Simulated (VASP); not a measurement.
Here is a VASP 6.6.1 calculation.

POSCAR

```
C
1.0
    0.0000000000      3.5827330000      3.5827330000
    3.5827330000      0.0000000000      3.5827330000
    5.3741000000      5.3741000000      0.0000000000
C
24
Direct
    0.0056903487     -0.0094171126      0.0149593420
    0.1252489371      0.1582139947      0.0889197261
   -0.0045736034      0.0122906172      0.3431270352
    0.1370396566      0.0978667682      0.4383879161
   -0.0063118016     -0.0237540727      0.6872885692
    0.1314580238      0.1230058171      0.7729939897
   -0.0005054800      0.5016039431      0.0060741333
    0.1301879040      0.6170854764      0.1040798459
    0.0174245471      0.4913071948      0.3416435310
    0.1339381137      0.6252317714      0.4270591355
    0.0129934327      0.4985035167      0.6695913734
    0.1345478438      0.6125870948      0.7510794366
    0.5099869290     -0.0135879509      0.0141165963
    0.6273089566      0.1306467716      0.0866553469
    0.5137880774     -0.0097449349      0.3451042035
    0.6251585033      0.1302293528      0.4276397908
    0.5024913941     -0.0153063318      0.6801534210
    0.6044479173      0.1213343277      0.7503608976
    0.4930942384      0.5146894843     -0.0128183324
    0.6128944021      0.6309398440      0.0820939320
    0.5172025099      0.4906188935      0.3293400755
    0.6364849125      0.6279185471      0.4051940790
    0.5039250762      0.4847732164      0.6565469567
    0.6206083456      0.6140985108      0.7598124337
```

The input INCAR.step1:

```
PREC     = Accurate       # precision mode
ENCUT    = 520            # plane-wave cutoff, eV
ISMEAR   = -1             # smearing method
SIGMA    = 0.146          # smearing width, eV
LREAL    = Auto         
LASPH    = True           # aspherical terms in the spheres
NELM     = 80             # most SCF steps
NBANDS   = 66             # bands
GGA      = PE             # functional
ALGO     = Normal         # electronic algorithm
EDIFF    = 1E-4           # SCF threshold, eV
LWAVE    = True           # write WAVECAR
LCHARG   = False          # write CHGCAR
```

File INCAR.step2:

```
PREC     = Accurate       # precision mode
ENCUT    = 520            # plane-wave cutoff, eV
EDIFF    = 1E-6           # SCF threshold, eV
ISMEAR   = -1             # smearing method
SIGMA    = 0.146          # smearing width, eV
LREAL    = Auto         
LASPH    = True           # aspherical terms in the spheres
NELM     = 80             # most SCF steps
ALGO     = Normal         # electronic algorithm
ISIF     = 2              # what is computed and relaxed
LWAVE    = False          # write WAVECAR
LCHARG   = False          # write CHGCAR
METAGGA  = R2SCAN         # meta-GGA
LMIXTAU  = True         
NBANDS   = 66             # bands
ISTART   = 1
```

KPOINTS

```
regular mesh
0
Gamma
  4 4 2
```

Potentials or basis: VASP PAW PBE potentials, release 64 (C).

Launch:

```bash
$ cat potpaw_PBE.64/C/POTCAR > POTCAR
$ cp INCAR.step1 INCAR
$ mpirun -np 1 vasp_std > vasp.out
$ cp INCAR.step2 INCAR
$ mpirun -np 1 vasp_std > vasp.out
```

(1) Predict the pressure.

(2) Predict the largest force.

(3) What does it give for the band gap on the k mesh?

## Answers

(1) -2.4 GPa.

(2) 7.190 eV/Å.

(3) 3.49 eV.

Caveat: the k points lie up to 0.51 Å⁻¹ apart; the atoms stand as in a frame of molecular dynamics; the PAW data sets were made with another functional, which shifts forces and pressure a little.

Timing: the r2SCAN single point behind this (24 atoms in its input) took 11 min on one MPI rank of Intel Xeon Platinum 8488C (Sapphire Rapids). The host was shared with other jobs.
